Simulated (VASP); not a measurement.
# Si23GeO48 in VASP: a series of runs, part 2 of 2

VASP 6.6.1. Earlier steps stand in the parts before.

## 3. Single point, PBEsol

This run uses another cell than the first one, of 7.94 Å³/atom.

Input file INCAR:

```
ALGO     = Normal         # electronic algorithm
EDIFF    = 1E-6           # SCF threshold, eV
ENCUT    = 600            # plane-wave cutoff, eV
GGA      = PS             # functional
GGA_COMPAT= False        
ISIF     = 2              # what is computed and relaxed
ISMEAR   = -1             # smearing method
ISYM     = 0            
LASPH    = True           # aspherical terms in the spheres
LCHARG   = False          # write CHGCAR
LREAL    = Auto         
LWAVE    = False          # write WAVECAR
NBANDS   = 239            # bands
NELM     = 120            # most SCF steps
PREC     = Accurate       # precision mode
SIGMA    = 0.05           # smearing width, eV
```

Input file KPOINTS:

```
Automatic mesh
0
Gamma
  1 1 1
  0.25 0.25 0.25
```

Input file POSCAR:

```
Si23GeO48
1.0
    8.4167240000      0.0000000000      0.0000000000
    0.0000000000      8.4167240000      0.0000000000
    0.0000000000      0.0000000000      8.0726700000
Si Ge O
23 1 48
Direct
    0.9998900000      0.0030720000      0.9975810000
    0.9992950000      0.0021590000      0.3300560000
    0.9995250000      0.0057130000      0.6646860000
    0.0017860000      0.4998260000      0.9997310000
    0.9992390000      0.5010750000      0.3306710000
    0.0005240000      0.5015760000      0.6693860000
    0.5005410000      0.9974870000      0.0003190000
    0.5013390000      0.0047480000      0.6676760000
    0.5045260000      0.5022420000      0.0041430000
    0.5026500000      0.4972330000      0.3344380000
    0.4962520000      0.4999320000      0.6649080000
    0.2501030000      0.2530890000      0.1622460000
    0.2485760000      0.2470320000      0.5029170000
    0.2530990000      0.2457700000      0.8322520000
    0.2523390000      0.7515800000      0.1689660000
    0.2497360000      0.7452790000      0.5038130000
    0.2511460000      0.7537800000      0.8293340000
    0.7456540000      0.2531700000      0.1675350000
    0.7487480000      0.2518250000      0.4971650000
    0.7493720000      0.2492370000      0.8299200000
    0.7496290000      0.7494210000      0.1717290000
    0.7484050000      0.7505140000      0.5001000000
    0.7468530000      0.7549860000      0.8367080000
    0.5037380000      0.9972420000      0.3352430000
    0.1516560000      0.1506080000      0.0009440000
    0.1517880000      0.1535900000      0.3376970000
    0.1562990000      0.1539400000      0.6680590000
    0.1535620000      0.6509780000      0.0031820000
    0.1527310000      0.6497950000      0.3323970000
    0.1541030000      0.6528970000      0.6673590000
    0.6524940000      0.1541220000      0.9984340000
    0.6540370000      0.1527000000      0.3284800000
    0.6549200000      0.1557910000      0.6661350000
    0.6521580000      0.6520870000      0.9963070000
    0.6545980000      0.6526040000      0.3339780000
    0.6511420000      0.6533340000      0.6689600000
    0.3479520000      0.3444980000      0.9989950000
    0.3447910000      0.3487910000      0.3326760000
    0.3426040000      0.3425370000      0.6679260000
    0.3460680000      0.8458290000      0.0001370000
    0.3439120000      0.8484470000      0.3360980000
    0.3463320000      0.8401220000      0.6630450000
    0.8491510000      0.3482350000      0.0033640000
    0.8486720000      0.3486770000      0.3334940000
    0.8501720000      0.3455130000      0.6689340000
    0.8428160000      0.8462780000      0.0014160000
    0.8451210000      0.8437560000      0.3337430000
    0.8486100000      0.8488460000      0.6625590000
    0.0970150000      0.4025210000      0.1666180000
    0.0951580000      0.4043760000      0.4986410000
    0.1002310000      0.4033540000      0.8330190000
    0.0971180000      0.9082000000      0.1657110000
    0.0994380000      0.9018030000      0.4958640000
    0.0964650000      0.9048970000      0.8354390000
    0.5967780000      0.4064360000      0.1703430000
    0.5933760000      0.4043650000      0.5038270000
    0.5949400000      0.4027260000      0.8350800000
    0.5950710000      0.9060910000      0.1653940000
    0.5962280000      0.9015090000      0.5018950000
    0.5943380000      0.9047490000      0.8338860000
    0.4055530000      0.0994430000      0.1676050000
    0.4055470000      0.0964640000      0.4981810000
    0.4029920000      0.0964300000      0.8367730000
    0.4031620000      0.5997500000      0.1647730000
    0.4020450000      0.5988020000      0.4967540000
    0.4034630000      0.5943870000      0.8290100000
    0.9025590000      0.0964550000      0.1631450000
    0.9050540000      0.0942550000      0.4994570000
    0.9081420000      0.0991150000      0.8364380000
    0.9047810000      0.5999150000      0.1661430000
    0.9005800000      0.5908770000      0.4975590000
    0.9038140000      0.5980180000      0.8352890000
```

Potentials or basis: VASP PAW PBE potentials, release 64 (Si, Ge_d, O).

The run is started by

```console
$ cat potpaw_PBE.64/Si/POTCAR potpaw_PBE.64/Ge_d/POTCAR potpaw_PBE.64/O/POTCAR > POTCAR
$ mpirun -np 1 vasp_std > vasp.out
```

Wall time 30 min (1 thread of Intel Xeon 8259CL, shared host); peak memory 0.91 GiB.

It converged, with:

* Free energy: -582.0544 eV
* Pressure: 0.8 GPa
* Largest force: 3.596 eV/Å
* Band gap on the k mesh: 6.05 eV (least direct gap 6.06 eV)

Forces on the atoms (eV/Å):
```
Si   0.286 -0.720  1.038
Si   0.784 -0.490  0.238
Si   0.768 -1.511  0.092
Si   0.133  0.238 -0.042
Si   0.599 -0.032  0.650
Si   0.048 -0.260 -0.675
Si  -0.667  0.843  0.555
Si  -0.422 -0.664 -0.181
Si  -1.152  0.100 -1.693
Si  -1.595  0.905 -0.002
Si   0.066  0.302  1.180
Si  -0.125 -0.609  1.307
Si  -0.178  0.867 -1.459
Si  -0.656  0.802  1.105
Si  -0.970 -0.367 -0.243
Si  -0.682  0.500 -1.851
Si  -0.572 -1.093  1.571
Si   1.342 -0.287 -1.080
Si   0.939  0.236  0.408
Si   0.501  0.979  1.561
Si   0.351 -0.088 -1.532
Si   0.640 -0.565  0.880
Si   0.678 -0.887 -1.101
Ge  -1.538  0.313 -0.904
O    0.699  0.731 -0.368
O    0.231  0.166 -0.759
O   -0.918 -1.017 -0.126
O    0.396  0.665 -0.601
O    0.286  0.540  0.186
O   -0.594 -0.299  0.064
O    0.127  0.080  0.017
O    1.660  1.873  1.116
O   -0.459 -0.669 -0.349
O    0.063  0.300  1.116
O   -0.700 -0.309  0.043
O    0.410  0.377 -0.374
O    0.209  0.382  0.053
O    0.407 -0.124  0.203
O    1.225  0.859 -0.485
O    0.430  0.390 -0.269
O   -0.972 -1.588 -0.317
O    0.921  1.660  0.743
O   -0.731 -0.304 -0.474
O   -0.940 -0.662 -0.143
O   -0.568 -0.226 -0.499
O    0.335  0.504 -0.025
O    0.259  0.804  0.049
O   -0.486 -0.216  0.905
O   -0.069 -0.069 -0.156
O    0.402 -0.372  0.499
O   -0.334 -0.037  0.155
O    0.104 -0.738 -0.029
O   -0.607  0.408  0.731
O    0.179 -0.242 -0.769
O    0.451 -0.560 -0.327
O    0.719 -0.682 -0.681
O    0.388 -0.348 -0.340
O    1.968 -2.335 -1.899
O    1.423 -0.991  2.233
O    0.325 -0.080 -0.346
O   -1.248  0.822 -1.928
O   -1.232  1.463  2.812
O    0.128 -0.284 -0.848
O    0.674 -0.539  0.513
O    0.493 -0.758  0.360
O   -0.413  0.427  0.808
O   -0.485  0.378  0.645
O   -0.932  0.992 -0.250
O   -1.074  0.333 -1.070
O   -0.353 -0.271  0.038
O   -0.327  1.002  0.668
O   -0.050  0.055 -0.343
```

Stress tensor (GPa, compression positive):
```
 0.84  0.17 -0.22
 0.17  0.75 -0.03
-0.22 -0.03  0.86
```

Levels at points of the mesh, in eV from the valence-band top:
```csv
k point,band 193,band 194,band 195,band 196,band 197,band 198,band 199,band 200,band 201,band 202
"(0.25, 0.25, 0.25)",-0.74,-0.65,-0.61,-0.48,0.00,6.06,6.89,7.14,7.21,7.31
```

Caveat: the PAW data sets were made with another functional, which shifts forces and pressure a little; a shifted mesh leaves out Γ, where band edges can lie. A k mesh can miss the band edges.
